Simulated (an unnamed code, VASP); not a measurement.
## CoCN: VASP beside the unnamed code

INCAR

```
SYSTEM = CoCN
PREC = Accurate
ENCUT = 700
EDIFF = 1E-6
ISMEAR = 0
SIGMA = 0.1
LREAL = .FALSE.
LASPH = .TRUE.
NELM = 120
ALGO = Normal
ISIF = 2
LWAVE = .FALSE.
LCHARG = .TRUE.
GGA = CA
LELF = .TRUE.
LVHAR = .TRUE.
NBANDS = 20
GGA_COMPAT = .FALSE.
```

File KPOINTS:

```
Automatic mesh
0
G
  6 6 6
  0 0 0
```

Contents of POSCAR:

```
CoCN
1.0
    1.4019882300      0.8094382820      3.6070378002
   -1.4019882300      0.8094382820      3.6070378002
    0.0000000000     -1.6188765640      3.6070378002
Co C N
1 1 1
Direct
    0.9974950000      0.9974950000      0.9974950000
    0.5551223300      0.5551223300      0.5551223300
    0.4381660000      0.4381660000      0.4381660000
```

Input for the unnamed code:

```yaml
crystal:
  lattice:
    - [1.40198823, 0.809438282, 3.6070378002]
    - [-1.40198823, 0.809438282, 3.6070378002]
    - [0.0, -1.618876564, 3.6070378002]
  atoms:
    - { symbol: Co, position: [0.997495, 0.997495, 0.997495] }
    - { symbol: C, position: [0.55512233, 0.55512233, 0.55512233] }
    - { symbol: "N", position: [0.438166, 0.438166, 0.438166] }
basis:
  ecutwfc: 420
kpoints:
  mp_grid: { grid: [6, 6, 6] }
hamiltonian:
  xc: lda
scf:
  occupations: { method: gaussian, width: 0.1 }
output:
  forces: true
  stress: true
  eigenvalues: true
```

Alike in both runs: task single point; functional LDA; k mesh 6 × 6 × 6; occupations gaussian, width 0.1 eV; no spin polarisation.

|  | VASP | unnamed code |
| --- | --- | --- |
| version | VASP 6.6.1 | unnamed code |
| potentials or method | VASP PAW LDA potentials, release 64 (Co_sv, C, N), cutoff 700 eV | scalar-relativistic, plane waves, PAW |
| valence electrons in the cell | 26 | 26 |

The unnamed code gave:

- gap on the k mesh at the Fermi level (eV): none
- pressure (GPa): -17.2
- traceless stress, the component that is largest in VASP (GPa): -1.38
- rms of the force components (eV/Å): 0.067

Question: Estimate VASP's values.

Answer: gap on the k mesh at the Fermi level (eV): none; pressure (GPa): -17.3; traceless stress, the component that is largest in VASP (GPa): -0.64; rms of the force components (eV/Å): 0.119.

LDA's correlation is that of Perdew and Zunger in VASP and of Perdew and Wang (1992) in the unnamed code. Atom by atom the forces differ by 0.055 eV/Å (rms over components). A gap of «none» marks a metal or a gap that the smearing closes.

The k mesh is coarse, so the values compare programs but aren't converged.

Run times:

|  | VASP | unnamed code |
| --- | --- | --- |
| wall time | not given | 3.1 s |
| run on | 1 core | 1 thread |
| processor | AMD EPYC 7571 | not recorded |
| launch command | `mpirun -np 1 vasp_std > vasp.out` | `dft run input.yaml --threads 1 --pin off --max-ram 1331MiB --backend cpu --events-out ev --progress --plain --runs-dir out` |

Each run was timed once on a host shared with other jobs, which can slow it. A time includes anything else that the run computed. The unnamed code was a development build. These times show the scale of the cost.
